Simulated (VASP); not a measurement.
# MgS in VASP: single point with PBE

Aim: the single point of MgS with PBE.

All numbers are computed with VASP 6.6.1; they aren't measurements. Logs are shortened: lines on timing, memory, paths and dates and some standing lists are left out, and cuts for length are marked.

### 1 The cell of the first run

The cell holds a slab with vacuum, 6 atoms: a = 3.679 Å, b = 3.679 Å, c = 17.203 Å, α = 90.00°, β = 90.00°, γ = 90.00°.

### 2 Single point, PBE

Contents of INCAR:

```
SYSTEM = MgS
PREC     = Accurate       ! precision mode
ENCUT    = 520            ! plane-wave cutoff, eV
EDIFF    = 1E-6           ! SCF threshold, eV
ISMEAR   = -1             ! smearing method
SIGMA    = 0.1            ! smearing width, eV
LREAL    = .FALSE.        ! projectors in reciprocal space
LASPH    = .TRUE.         ! aspherical terms in the spheres
NELM     = 120            ! most SCF steps
ALGO     = Normal         ! electronic algorithm
ISIF     = 2              ! what is computed and relaxed
LWAVE    = .FALSE.        ! write WAVECAR
LCHARG   = .FALSE.        ! write CHGCAR
LDIPOL   = .TRUE.       
IDIPOL   = 3            
DIPOL    = 0.5 0.5 0.500
GGA      = PE             ! functional
EFIELD   = -0.3         
NBANDS   = 21             ! bands
GGA_COMPAT= .FALSE.      
NELMDL   = -8
```

Contents of KPOINTS:

```
regular mesh
0
G
  4 4 1
  0 0 0
```

Contents of POSCAR:

```
MgS
1.0
    3.6792887145      0.0000000000      0.0000000000
    0.0000000000      3.6792887145      0.0000000000
    0.0000000000      0.0000000000     17.2033000000
Mg S
3 3
Direct
    0.0000000000      0.0000000000      0.3487702941
    0.5000000000      0.5000000000      0.5000000000
    0.0000000000      0.0000000000      0.6512297059
    0.5000000000      0.5000000000      0.3487702941
    0.0000000000      0.0000000000      0.5000000000
    0.5000000000      0.5000000000      0.6512297059
```

Potentials or basis: VASP PAW PBE potentials, release 64 (Mg, S).

Started as:

```bash
> cat potpaw_PBE.64/Mg/POTCAR potpaw_PBE.64/S/POTCAR > POTCAR
> mpirun -np 1 vasp_std > vasp.out
```

OUTCAR:

```text
SYSTEM = MgS
   PREC = Accurate
   ENCUT = 520
   EDIFF = 1E-6
   ISMEAR = -1
   LREAL = .FALSE.
   LASPH = .TRUE.
   NELM = 120
   ISIF = 2
   GGA = PE
   NELMDL = -8

 ion  position               nearest neighbor table
   1  0.000  0.000  0.349-   5 2.60   4 2.60   4 2.60   4 2.60   4 2.60
   2  0.500  0.500  0.500-   4 2.60   6 2.60   5 2.60   5 2.60   5 2.60   5 2.60
   3  0.000  0.000  0.651-   5 2.60   6 2.60   6 2.60   6 2.60   6 2.60
   4  0.500  0.500  0.349-   2 2.60   1 2.60   1 2.60   1 2.60   1 2.60
   5  0.000  0.000  0.500-   1 2.60   3 2.60   2 2.60   2 2.60   2 2.60   2 2.60
   6  0.500  0.500  0.651-   2 2.60   3 2.60   3 2.60   3 2.60   3 2.60

  LATTYP: Found a simple tetragonal cell.
 ALAT       =     3.6792887145
 C/A-ratio  =     4.6757135237

  Lattice vectors:

 A1 = (   3.6792887145,   0.0000000000,   0.0000000000)
 A2 = (   0.0000000000,   3.6792887145,   0.0000000000)
 A3 = (   0.0000000000,   0.0000000000,  17.2033000000)

Analysis of symmetry for initial positions (statically):
=====================================================================
 Subroutine PRICEL returns:
 Original cell was already a primitive cell.

 Routine SETGRP: Setting up the symmetry group for a
 simple tetragonal supercell.

 Subroutine GETGRP returns: Found 16 space group operations
 (whereof 16 operations were pure point group operations)
 out of a pool of 16 trial point group operations.

The static configuration has the point symmetry D_4h.

Analysis of symmetry for dynamics (positions and initial velocities):
=====================================================================
 An external electric field (EFIELD) may reduce the allowed symmetry operations
 Subroutine PRICEL returns:
 Original cell was already a primitive cell.

 Routine SETGRP: Setting up the symmetry group for a
 simple tetragonal supercell.

 Subroutine GETGRP returns: Found  8 space group operations
 (whereof  8 operations were pure point group operations)
 out of a pool of 16 trial point group operations.

The dynamic configuration has the point symmetry C_4v.

 Subroutine INISYM returns: Found  8 space group operations
 (whereof  8 operations are pure point group operations),
 and found     1 'primitive' translations

----------------------------------------------------------------------------------------

                                     Primitive cell

  volume of cell :     232.8839

  direct lattice vectors                    reciprocal lattice vectors
     3.679288715  0.000000000  0.000000000     0.271791663  0.000000000  0.000000000
     0.000000000  3.679288715  0.000000000     0.000000000  0.271791663  0.000000000
     0.000000000  0.000000000 17.203300000     0.000000000  0.000000000  0.058128382

  length of vectors
     3.679288715  3.679288715 17.203300000     0.271791663  0.271791663  0.058128382

  position of ions in fractional coordinates (direct lattice)
     0.000000000  0.000000000  0.348770294
     0.500000000  0.500000000  0.500000000
     0.000000000  0.000000000  0.651229706
     0.500000000  0.500000000  0.348770294
     0.000000000  0.000000000  0.500000000
     0.500000000  0.500000000  0.651229706

  ion indices of the primitive-cell ions
   primitive index   ion index
                 1           1
                 2           2
                 3           3
                 4           4
                 5           5
                 6           6

----------------------------------------------------------------------------------------

 KPOINTS: regular mesh

Automatic generation of k-mesh.
 Grid dimensions read from file:
 generate k-points for:    4    4    1

 Generating k-lattice:

  Cartesian coordinates                     Fractional coordinates (reciprocal lattice)
     0.067947916  0.000000000  0.000000000     0.250000000  0.000000000  0.000000000
     0.000000000  0.067947916  0.000000000     0.000000000  0.250000000  0.000000000
     0.000000000  0.000000000  0.058128382     0.000000000  0.000000000  1.000000000

  Length of vectors
     0.067947916  0.067947916  0.058128382

  Shift w.r.t. Gamma in fractional coordinates (k-lattice)
     0.000000000  0.000000000  0.000000000

 Subroutine IBZKPT returns following result:
 ===========================================

 Found      6 irreducible k-points:

 Following reciprocal coordinates:
            Coordinates               Weight
  0.000000  0.000000  0.000000      1.000000
  0.250000  0.000000  0.000000      4.000000
  0.500000  0.000000  0.000000      2.000000
  0.250000  0.250000  0.000000      4.000000
  0.500000  0.250000  0.000000      4.000000
  0.500000  0.500000  0.000000      1.000000
   k-points           NKPTS =      6   k-points in BZ     NKDIM =      6   number of bands    NBANDS=     21
   number of dos      NEDOS =    301   number of ions     NIONS =      6
   total plane-waves  NPLWV = 100352
   dimension x,y,z NGX =    28 NGY =   28 NGZ =  128
   dimension x,y,z NGXF=    56 NGYF=   56 NGZF=  256
   ions per type =               3   3
   NGX,Y,Z   is equivalent  to a cutoff of  12.65, 12.65, 12.37 a.u.
   NGXF,Y,Z  is equivalent  to a cutoff of  25.30, 25.30, 24.74 a.u.
 SYSTEM =  MgS
   PREC   = accura    normal or accurate (medium, high low for compatibility)
   ISTART =      0    job   : 0-new  1-cont  2-samecut
   ICHARG =      2    charge: 1-file 2-atom 10-const
   ISPIN  =      1    spin polarized calculation?
   LNONCOLLINEAR =      F non collinear calculations
   LSORBIT =      F    spin-orbit coupling
   LASPH  =      T    aspherical Exc in radial PAW
   ENCUT  =  520.0 eV  38.22 Ry    6.18 a.u.   6.84  6.84 31.99*2*pi/ulx,y,z
   NELM   =    120;   NELMIN=  2; NELMDL= -8     # of ELM steps
   EDIFF  = 0.1E-05   stopping-criterion for ELM
   LREAL  =      F    real-space projection
[... 7 lines left out ...]
   TEBEG  =    0.0;   TEEND  =   0.0 temperature during run
   PSTRESS=    0.0 pullay stress
   NELECT =      24.0000    total number of electrons
   NUPDOWN=      -1.0000    fix difference up-down
   EMIN   =  10.00;   EMAX   =-10.00  energy-range for DOS
   EFERMI =   0.00;   METHOD = LEGACY
   ISMEAR =    -1;   SIGMA  =   0.10  broadening in eV -4-tet -1-fermi 0-gaus
   EFERMI_NEDOS =   21; number of points for ismear=-14 and -15
   IALGO  =     38    algorithm
   IMIX   =      4    mixing-type and parameters
     AMIX     =   0.40;   BMIX     =  1.00
     AMIX_MAG =   1.60;   BMIX_MAG =  1.00
  volume/ion in A,a.u.               =      38.81       261.93
  Fermi-wavevector in a.u.,A,eV,Ry     =   0.767536  1.450433  8.015348  0.589111
  Thomas-Fermi vector in A             =   1.868114
   LORBIT       =      0    0 simple, 1 ext, 2 COOP (PROOUT), +10 PAW based schemes
   GGA     = PE    functional components
   LHFCALC =     F    Hartree Fock is set to
   AEXX    =    0.0000 exact exchange contribution
   IVDW    =     0    specifies the selected vdW correction
   LEPSILON=     F    determine dielectric tensor
   LRPA    =     F    only Hartree local field effects (RPA)
 non-spin polarized calculation
  energy-cutoff  :      520.00
  volume of cell :      232.88
 maximum number of plane-waves:      6300
 NGX is ok and might be reduce to    28

 number of electron      24.0000006 magnetization

 dipolmoment           0.000000      0.000000     -0.159222 electrons x Angstroem

 Free energy of the ion-electron system (eV)
  ---------------------------------------------------
  ext. energy  EPLUGINS =         0.00000000
  ---------------------------------------------------
  free energy    TOTEN  =       -24.67748728 eV

  energy without entropy =      -24.67748299  energy(sigma->0) =      -24.67748513

 E-fermi :   0.2713     XC(G=0):  -5.1975

 val. band max:       -1.0515122825   @ k =   0.0000   0.0000   0.0000
 cond. band min:       1.4048372696   @ k =   0.5000   0.5000   0.0000
 fundamental gap:      2.4563495520
 Fermi energy:         0.2712711054

 k-point     1 :       0.0000    0.0000    0.0000
  band No.  band energies     occupation
      1     -13.2175      2.00000
      2     -12.6068      2.00000
      3     -11.9711      2.00000
      4      -4.3449      2.00000
      5      -3.0128      2.00000
      6      -2.2769      2.00000
[... 13 lines left out ...]
     20       5.3914      0.00000
     21       6.2803      0.00000

 k-point     2 :       0.2500    0.0000    0.0000
  band No.  band energies     occupation
      1     -12.8594      2.00000
      2     -12.3489      2.00000
      3     -11.8737      2.00000
      4      -4.4394      2.00000
      5      -4.2526      2.00000
      6      -3.3085      2.00000
[... 13 lines left out ...]
     20       6.2534      0.00000
     21       6.7029      0.00000

 k-point     3 :       0.5000    0.0000    0.0000
  band No.  band energies     occupation
      1     -12.1947      2.00000
      2     -12.1674      2.00000
      3     -11.9172      2.00000
      4      -5.3824      2.00000
      5      -5.0410      2.00000
      6      -4.6864      2.00000
[... 13 lines left out ...]
     20       6.2161      0.00000
     21       6.3987      0.00000

 k-point     4 :       0.2500    0.2500    0.0000
  band No.  band energies     occupation
      1     -12.5409      2.00000
      2     -12.1197      2.00000
      3     -11.7580      2.00000
      4      -4.2859      2.00000
      5      -3.9224      2.00000
      6      -3.7769      2.00000
[... 13 lines left out ...]
     20       6.4911      0.00000
     21       6.6880      0.00000

 k-point     5 :       0.5000    0.2500    0.0000
  band No.  band energies     occupation
      1     -11.9918      2.00000
      2     -11.9656      2.00000
      3     -11.7145      2.00000
      4      -4.9024      2.00000
      5      -4.7176      2.00000
      6      -4.4891      2.00000
[... 13 lines left out ...]
     20       6.4378      0.00000
     21       6.6545      0.00000

 k-point     6 :       0.5000    0.5000    0.0000
  band No.  band energies     occupation
      1     -11.7624      2.00000
      2     -11.7375      2.00000
      3     -11.4851      2.00000
      4      -4.7263      2.00000
      5      -4.7263      2.00000
      6      -3.9852      2.00000
[... 13 lines left out ...]
     20       6.1591      0.00000
     21       7.6845      0.00000

------------------------ aborting loop because EDIFF is reached ----------------------------------------

 vacuum level on the upper side and lower side of the slab       (xc-potential included)         1.329        -1.711

  FORCE on cell =-STRESS in cart. coord.  units (eV):
  Direction    XX          YY          ZZ          XY          YZ          ZX
  --------------------------------------------------------------------------------------
  -------------------------------------------------------------------------------------
  Total       -2.0192988     -2.0192988     -0.1605141      0.0000000      0.0000000      0.0000000
  in kB      -13.8922209    -13.8922209     -1.1042930      0.0000000      0.0000000      0.0000000
  external PRESSURE =      -9.6295782 kB  Pullay stress =       0.0000000 kB

 VOLUME and BASIS-vectors are now :
 -----------------------------------------------------------------------------
  energy-cutoff  :      520.00
  volume of cell :      232.88
      direct lattice vectors                 reciprocal lattice vectors
     3.679288715  0.000000000  0.000000000     0.271791663  0.000000000  0.000000000
     0.000000000  3.679288715  0.000000000     0.000000000  0.271791663  0.000000000
     0.000000000  0.000000000 17.203300000     0.000000000  0.000000000  0.058128382

 POSITION                                       TOTAL-FORCE (eV/Angst)
 -----------------------------------------------------------------------------------
      0.00000      0.00000      6.00000         0.000000     -0.000000      0.733709
      1.83964      1.83964      8.60165         0.000000     -0.000000      0.125239
      0.00000      0.00000     11.20330         0.000000     -0.000000     -0.506556
      1.83964      1.83964      6.00000         0.000000     -0.000000     -0.714799
      0.00000      0.00000      8.60165         0.000000     -0.000000     -0.125836
      1.83964      1.83964     11.20330         0.000000      0.000000      0.488244
 -----------------------------------------------------------------------------------
    total drift:                               -0.000000     -0.000000     -0.000099

  FREE ENERGIE OF THE ION-ELECTRON SYSTEM (eV)
  ---------------------------------------------------
  free  energy   TOTEN  =       -24.6774872834 eV

  energy  without entropy=      -24.6774829859  energy(sigma->0) =      -24.67748513

 vacuum level on the upper side and lower side of the slab         5.238         2.272
```

Run time: 2.2 min. Hardware: 1 thread of Intel Xeon (Emerald Rapids), shared host; peak memory 0.29 GiB.

What came out:

```
Free energy            : -24.6775 eV
Largest force          : 0.734 eV/Å
Band gap on the k mesh : 2.46 eV (least direct gap 2.74 eV)
```

Forces in eV/Å, atoms in the order of the input:
```
Mg   0.000  0.000  0.734
Mg   0.000  0.000  0.125
Mg   0.000  0.000 -0.507
S    0.000  0.000 -0.715
S    0.000  0.000 -0.126
S    0.000  0.000  0.488
```

Levels at points of the mesh, in eV from the valence-band top:
| k point | band 10 | band 11 | band 12 | band 13 | band 14 | band 15 |
| --- | --- | --- | --- | --- | --- | --- |
| (0.00, 0.00, 0.00) | -0.65 | 0.00 | 0.00 | 2.74 | 3.55 | 3.86 |
| (0.50, 0.00, 0.00) | -0.45 | -0.32 | -0.18 | 4.09 | 4.80 | 5.10 |
| (0.50, 0.50, 0.00) | -1.83 | -1.29 | -0.76 | 2.46 | 3.36 | 4.42 |

Caveat: the k points lie up to 0.43 Å⁻¹ apart.
